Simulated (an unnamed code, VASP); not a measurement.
## ZnCu2SnSe4 in VASP and in the unnamed code

```xyz
8
Lattice="-2.8441 2.8441 5.6689 2.8441 -2.8441 5.6689 2.8441 2.8441 -5.6689" Properties=species:S:1:pos:R:3 pbc="T T T"
Sn    0.0000    0.0000    5.6689
Se   -1.4715    1.4715    7.1269
Se    1.3726    1.3726   -1.4580
Se    1.4715   -1.4715    7.1269
Se    1.4715    1.4715    4.2109
Zn    0.0000    0.0000    0.0000
Cu    2.8441    0.0000    2.8344
Cu    0.0000    2.8441    2.8344
```

Alike in both runs: functional LDA; k mesh 7 × 7 × 7; occupations fermi-dirac, width 0.05 eV; no spin polarisation.

|  | VASP | unnamed code |
| --- | --- | --- |
| version | VASP 6.6.1 | unnamed code |
| potentials or method | VASP PAW LDA potentials, release 64 (Sn_d, Se, Zn, Cu) | unnamed-code PAW |
| plane-wave cutoff (eV) | 520 | 420 |
| valence electrons in the cell | 72 | 128 |
| task | single point | projected density of states |

The unnamed code gave:

```
gap on the k mesh at the Fermi level (eV)                     : none
pressure (GPa)                                                : -2.4
traceless stress, the component that is largest in VASP (GPa) : 0.44
rms of the force components (eV/Å)                            : 0.351
```

**Question.** What did VASP give for the same quantities?

**Answer.** gap on the k mesh at the Fermi level (eV): none; pressure (GPa): -2.2; traceless stress, the component that is largest in VASP (GPa): 0.45; rms of the force components (eV/Å): 0.347.

LDA's correlation is that of Perdew and Zunger in VASP and of Perdew and Wang (1992) in the unnamed code. Atom by atom the forces differ by 0.006 eV/Å (rms over components). A gap of «none» marks a metal or a gap that the smearing closes. VASP's potentials hold 72 valence electrons a cell and the unnamed code's 128, so a difference there can come from the potentials and not from the codes.

Cost of the runs:

|  | VASP | unnamed code |
| --- | --- | --- |
| wall time | not given | 27 s |
| run on | 1 core | 4 threads |
| processor | AMD EPYC 9R45 (Zen 5) | AMD EPYC 9R45 (Zen 5) |
| launch command | `mpirun -np 1 vasp_std > vasp.out` | `dft run input.yaml --threads 4 --pin off --max-ram 11264MiB --backend cpu --events-out ev --progress --plain --runs-dir out` |

Each time is that of a single run on a shared host, so it is rough. A time includes anything else that the run computed. The unnamed code was a development build.
